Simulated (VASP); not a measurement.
Wanted: the native input for a VASP 6.6.1 run.

```
Task                               : single point
Functional                         : HF
Potentials or basis                : VASP PAW PBE potentials, release 64 (Mg, S)
Cutoff                             : 520 eV
k mesh                             : 6 × 6 × 6
Occupations                        : gaussian, width 0.01 eV
Spin                               : no spin polarisation
Dipole correction                  : no
Grid for exact exchange (PRECFOCK) : Normal
Further INCAR settings             : ALGO = Normal; EDIFF = 1e-07; NBANDS = 11
Share of exact exchange            : 1
```

Crystal: MgS.

```
Mg S
1.0
     0.00000    2.60152    2.60152
     2.60152    0.00000    2.60152
     2.60152    2.60152    0.00000
Mg S
1 1
Cartesian
  0.0000 0.0000 0.0000
  2.6015 2.6015 2.6015
```

One way to write it, as run:

POSCAR

```
MgS
1.0
    0.0000000000      2.6015177399      2.6015177399
    2.6015177399      0.0000000000      2.6015177399
    2.6015177399      2.6015177399      0.0000000000
Mg S
1 1
Direct
    0.0000000000      0.0000000000      0.0000000000
    0.5000000000      0.5000000000      0.5000000000
```

INCAR.step1

```
SYSTEM = MgS
  ALGO = Normal
  EDIFF = 1E-5
  ENCUT = 520
  GGA = PE
  ISIF = 2
  ISMEAR = 0
  LASPH = .TRUE.
  LREAL = .FALSE.
  LWAVE = .TRUE.
  NBANDS = 11
  NELM = 100
  PREC = Accurate
  SIGMA = 0.01
```

INCAR.step2

```
SYSTEM = MgS
  AEXX = 1.0
  AGGAC = 0.0
  ALDAC = 0.0
  ALGO = Normal
  EDIFF = 1E-7
  ENCUT = 520
  GGA = PE
  ISIF = 2
  ISMEAR = 0
  ISTART = 1
  LASPH = .TRUE.
  LCHARG = .TRUE.
  LELF = .TRUE.
  LHFCALC = .TRUE.
  LREAL = .FALSE.
  LVHAR = .TRUE.
  LWAVE = .FALSE.
  NBANDS = 11
  NELM = 100
  PREC = Accurate
  PRECFOCK = Normal
  SIGMA = 0.01
```

KPOINTS

```
k-points
0
G
  6 6 6
  0 0 0
```

Potentials or basis: VASP PAW PBE potentials, release 64 (Mg, S).

Command:

```console
$ cat potpaw_PBE.64/Mg/POTCAR potpaw_PBE.64/S/POTCAR > POTCAR
$ cp INCAR.step1 INCAR
$ mpirun -np 1 vasp_std > vasp.out
$ cp INCAR.step2 INCAR
$ mpirun -np 1 vasp_std > vasp.out
```

Results of the run:

| Item | Value |
| --- | --- |
| Pressure | 3.5 GPa |
| Band gap on the k mesh | 10.16 eV (least direct gap 11.68 eV) |

Caveat: the cell stands under pressure; the PAW data sets were made with another functional, which shifts forces and pressure a little.

Wall time 19 min on 1 thread of Intel(R) Xeon(R) Platinum 8375C CPU @ 2.90GHz (Ice Lake), on a shared host, peak memory 0.18 GiB.
